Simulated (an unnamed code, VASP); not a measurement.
**Two plane-wave programs on ScBiTe3**

File INCAR:

```
PREC = Accurate ; ENCUT = 600
EDIFF = 1E-6 ; ISMEAR = 0
SIGMA = 0.1 ; LREAL = F
LASPH = T ; NELM = 60
ALGO = Normal ; ISIF = 3
LWAVE = F ; LCHARG = F
GGA = PE ; IBRION = 2
NSW = 90 ; EDIFFG = -0.04
```

Contents of KPOINTS:

```
regular mesh
0
Gamma
  4 4 2
```

The input POSCAR:

```
ScBiTe3
1.0
    2.8667721800     -3.3882819400      0.0000000000
    2.8667721800      3.3882819400      0.0000000000
    0.0000000000      0.0000000000      9.4226739700
Sc Bi Te
1 1 3
Direct
    0.0000000000      0.0000000000      0.5000000000
    0.5000000000      0.5000000000      0.0000000000
    0.5000000000      0.5000000000      0.3389852100
    0.5000000000      0.5000000000      0.6610147900
    0.0000000000      0.0000000000      0.0000000000
```

Input for the unnamed code:

```yaml
crystal:
  lattice:
    - [2.86677218, -3.38828194, 0.0]
    - [2.86677218, 3.38828194, 0.0]
    - [0.0, 0.0, 9.42267397]
  atoms:
    - { symbol: Sc, position: [0.0, 0.0, 0.5] }
    - { symbol: Bi, position: [0.5, 0.5, 0.0] }
    - { symbol: Te, position: [0.5, 0.5, 0.33898521] }
    - { symbol: Te, position: [0.5, 0.5, 0.66101479] }
    - { symbol: Te, position: [0.0, 0.0, 0.0] }
basis:
  ecutwfc: 420
kpoints:
  mp_grid: { grid: [4, 4, 2] }
hamiltonian:
  xc: pbe
scf:
  occupations: { method: gaussian, width: 0.1 }
  lower_state_search: "off"
output:
  forces: true
  stress: true
  eigenvalues: true
relax:
  adjacent_minimum: "off"
  f_tol: 0.04
  max_steps: 70
  cell: { stress_tol: 0.4 }
```

Alike in both runs: task relaxation of cell and atoms; functional PBE; k mesh 4 × 4 × 2; occupations gaussian, width 0.1 eV; no spin polarisation.

|  | VASP | unnamed code |
| --- | --- | --- |
| version | VASP 6.6.1 | unnamed code |
| potentials or method | VASP PAW PBE potentials, release 64 (Sc_sv, Bi_d, Te) | scalar-relativistic, plane waves, PAW |
| plane-wave cutoff (eV) | 600 | 420 |
| valence electrons in the cell | 44 | 74 |

```csv
,VASP,unnamed code,unnamed code less VASP
"gap on the k mesh at the Fermi level, each at its own relaxed structure (eV)",none,none,-
relaxed volume (Å³/atom),33.12,33.15,+0.025
relaxed length of the cell vector where the two differ most in proportion (Å),9.440,9.422,-0.0184
```

A gap of «none» marks a metal or a gap that the smearing closes. VASP's potentials hold 44 valence electrons a cell and the unnamed code's 74, so a difference there can come from the potentials and not from the codes.

Neither program's run includes spin-orbit coupling.

Run times:

|  | unnamed code | VASP |
| --- | --- | --- |
| wall time | 44 s | not given |
| run on | 1 thread | 1 core |
| processor | Arm Neoverse V2 | virtual AMD Turin |
| launch command | `dft run input.yaml --threads 1 --pin off --max-ram 2560MiB --backend cpu --events-out ev --progress --plain --runs-dir out` | `mpirun -np 1 vasp_std > vasp.out` |

Each run was timed once on a shared host, so it is rough. The unnamed code's time covers its whole relaxation, of 6 steps. The unnamed code was a development build.
